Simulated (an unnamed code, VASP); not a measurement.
# AlPtAu in VASP and in the unnamed code

File INCAR:

```
ALGO     = Normal         # electronic algorithm
EDIFF    = 1E-6           # SCF threshold, eV
ENCUT    = 500            # plane-wave cutoff, eV
GGA      = PE             # functional
GGA_COMPAT= F            
ISIF     = 2              # what is computed and relaxed
ISMEAR   = -1             # smearing method
LASPH    = T              # aspherical terms in the spheres
LCHARG   = F              # write CHGCAR
LMAXMIX  = 4              # l up to which the mixer works
LORBIT   = 11             # projections on sites
LORBMOM  = T            
LREAL    = F              # projectors in reciprocal space
LSORBIT  = T              # spin-orbit coupling
LWAVE    = F              # write WAVECAR
MAGMOM   = 0 0 0 0 0 0 0 0 0 # initial moments
NBANDS   = 37             # bands
NELM     = 200            # most SCF steps
PREC     = Accurate       # precision mode
SIGMA    = 0.15           # smearing width, eV
```

KPOINTS

```
k-points
0
Gamma
  3 3 1
```

File POSCAR:

```
AlPtAu
1.0
    3.2811861500      0.0711055400     -0.0650633700
   -1.5790146600      3.0207032200      0.0544153200
   -0.1062480900      0.0412641800      5.3275171700
Al Au Pt
1 1 1
Direct
    0.4661050000      0.2641560000      0.3103810000
    0.7550090000      0.9029780000      0.5601520000
    1.1157310000      0.5812130000      1.0565880000
```

Input for the unnamed code:

```yaml
crystal:
  lattice:
    - [3.28118615, 0.07110554, -0.06506337]
    - [-1.57901466, 3.02070322, 0.05441532]
    - [-0.10624809, 0.04126418, 5.32751717]
  atoms:
    - { symbol: Al, position: [0.466105, 0.264156, 0.310381] }
    - { symbol: Au, position: [0.755009, 0.902978, 0.560152] }
    - { symbol: Pt, position: [1.115731, 0.581213, 1.056588] }
kpoints:
  mp_grid: { grid: [3, 3, 1] }
hamiltonian:
  xc: pbe
  pseudopotentials: { kind: paw_fr, source: dft }
scf:
  occupations: { method: fermi_dirac, width: 0.15 }
  convergence: { dr2_threshold: "1e-9 eV" }
  max_iter: 300
output:
  forces: true
  stress: true
magnetization:
  noncollinear: true
  spin_orbit: true
```

Alike in both runs: task single point; functional PBE; k mesh 3 × 3 × 1; occupations fermi-dirac, width 0.15 eV; non-collinear spin, spin-orbit coupling.

|  | VASP | unnamed code |
| --- | --- | --- |
| version | VASP 6.6.1 | unnamed-code development build |
| potentials or method | VASP PAW PBE potentials, release 64 (Al, Au, Pt), cutoff 500 eV | plane waves |
| valence electrons in the cell | 24 | 48 |

The unnamed code gave:

| Quantity | Value |
| --- | --- |
| rms of the force components (eV/Å) | 1.871 |

**Question.** What did VASP give for the same quantities?

**Answer.** rms of the force components (eV/Å): 1.873.

Atom by atom the forces differ by 0.011 eV/Å (rms over components). VASP's potentials hold 24 valence electrons a cell and the unnamed code's 48, so a difference there can come from the potentials and not from the codes. The unnamed code's warnings: stress scf threshold loose.

The k mesh is coarse, so the values compare programs but aren't converged.

Command: `mpirun -np 1 vasp_ncl > vasp.out`.
